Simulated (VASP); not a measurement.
Here is a VASP 6.6.1 calculation.

Contents of INCAR:

```
SYSTEM = Si16BC16
PREC = Accurate
ENCUT = 520
EDIFF = 1E-6
ISMEAR = -1
SIGMA = 0.01
LREAL = Auto
LASPH = .TRUE.
NELM = 120
ALGO = Normal
ISIF = 2
LWAVE = .FALSE.
LCHARG = .TRUE.
GGA = PE
LELF = .TRUE.
LVHAR = .TRUE.
NBANDS = 88
NELECT = 130.0
GGA_COMPAT = .FALSE.
```

Contents of KPOINTS:

```
Automatic mesh
0
Gamma
  1 1 1
  0.25 0.25 0.25
```

File POSCAR:

```
Si16BC16
1.0
    6.1879230300      0.0000000600      0.0000000000
   -3.0939615600      5.3588985100      0.0000000000
    0.0000000000      0.0000000000     10.1287833600
Si C B
16 16 1
Direct
    0.3320826653      0.1683146226      0.9463511716
    0.1658599120      0.3339680695      0.4368691523
   -0.0087352222     -0.0152706754      0.6797975389
   -0.0003825249     -0.0001496576      0.1910983710
    0.3292362165      0.6549549266      0.9451292085
    0.1680025493      0.8341341008      0.4360218639
   -0.0083117124      0.5081882024      0.6802161479
   -0.0011209078      0.5013636655      0.1911994690
    0.8426038854      0.1710842159      0.9458599971
    0.6652128000      0.3313065095      0.4357220254
    0.4988313702      0.0011703842      0.6852378764
    0.5002572594      0.0000046595      0.1871967178
    0.8343674220      0.6667146137      0.9464859361
    0.6657047747      0.8341186070      0.4352051814
    0.5168559715      0.5100499597      0.6792337002
    0.5008395239      0.5006556786      0.1912500180
    0.3288018624      0.1718552756      0.7547699194
    0.1653681240      0.3351474163      0.2521892225
    0.0000277353     -0.0007186178      0.4991468195
   -0.0015540097     -0.0038203746      0.0065630785
    0.3280420215      0.6585963466      0.7529428490
    0.1673019753      0.8356706106      0.2522829158
   -0.0004791001      0.4998159594      0.4994897038
   -0.0015621407      0.5032084476      0.0062915750
    0.8427211971      0.1742733041      0.7541578024
    0.6644293791      0.3329620736      0.2521837924
    0.5005043435     -0.0015684249      0.5018860429
    0.5011303490     -0.0017947774      0.0027156272
    0.8336808872      0.6675403431      0.7550041035
    0.6658380461      0.8354543292      0.2518816831
    0.5010873120      0.4998096092      0.4989180655
    0.5056543320      0.5007935800      0.0072501304
    0.1701634113      0.3343509840      0.7938142928
```

Potentials or basis: VASP PAW PBE potentials, release 64 (Si, C, B).

Command:

```bash
$ cat potpaw_PBE.64/Si/POTCAR potpaw_PBE.64/C/POTCAR potpaw_PBE.64/B/POTCAR > POTCAR
$ mpirun -np 1 vasp_std > vasp.out
```

(1) Predict the largest force.

## Answers

(1) 0.267 eV/Å.

Caveat: the k points lie up to 0.59 Å⁻¹ apart; the cell carries a net charge on a neutralising background, which shifts energy and pressure.

Time and hardware: the PBE single point behind this (33 atoms in its input) needed 11 min on one MPI rank of Intel Xeon 8481C. The host was shared with other jobs.
